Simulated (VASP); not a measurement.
# TiNbTe3: single point with PBE

Crystal: TiNbTe3.

```xyz
5
Lattice="5.3739 0.0000 0.0000 0.0000 5.3739 0.0000 0.0000 0.0000 5.3739" Properties=species:S:1:pos:R:3 pbc="T T T"
Ti    2.6869    2.6869    2.6869
Nb    0.0000    0.0000    0.0000
Te    2.6869    0.0000    0.0000
Te    0.0000    2.6869    0.0000
Te    0.0000    0.0000    2.6869
```

The cell was generated, and may not be a known phase.

```
Program             : VASP 6.6.1
Task                : single point
Functional          : PBE
Potentials or basis : VASP PAW PBE potentials, release 64 (Ti_sv, Nb_sv, Te)
Cutoff              : 500 eV
k mesh              : 3 × 3 × 3
Occupations         : gaussian, width 0.2 eV
Spin                : no spin polarisation
```

- Pressure: 0.6 GPa
- Band gap on the k mesh: zero (an odd number of electrons rules out a gap without spin polarisation)

Levels at points of the mesh, in eV from the Fermi level:
```csv
k point,band 18,band 19,band 20,band 21,band 22,band 23,band 24,band 25
"(0.00, 0.00, 0.00)",-1.14,-1.14,-1.14,-0.36,-0.36,-0.36,-0.36,-0.19
```

Run time: 42 s on 1 thread of Intel(R) Xeon(R) Processor (Emerald Rapids), on a shared host, peak memory 0.25 GiB.

Caveat: the k points lie up to 0.39 Å⁻¹ apart, too coarse for converged energies and pressures of a metal; spin-orbit coupling is left out, which moves the levels of the heavy elements; an odd number of electrons without spin polarisation forces a metal; a magnetic or distorted state may lie lower.
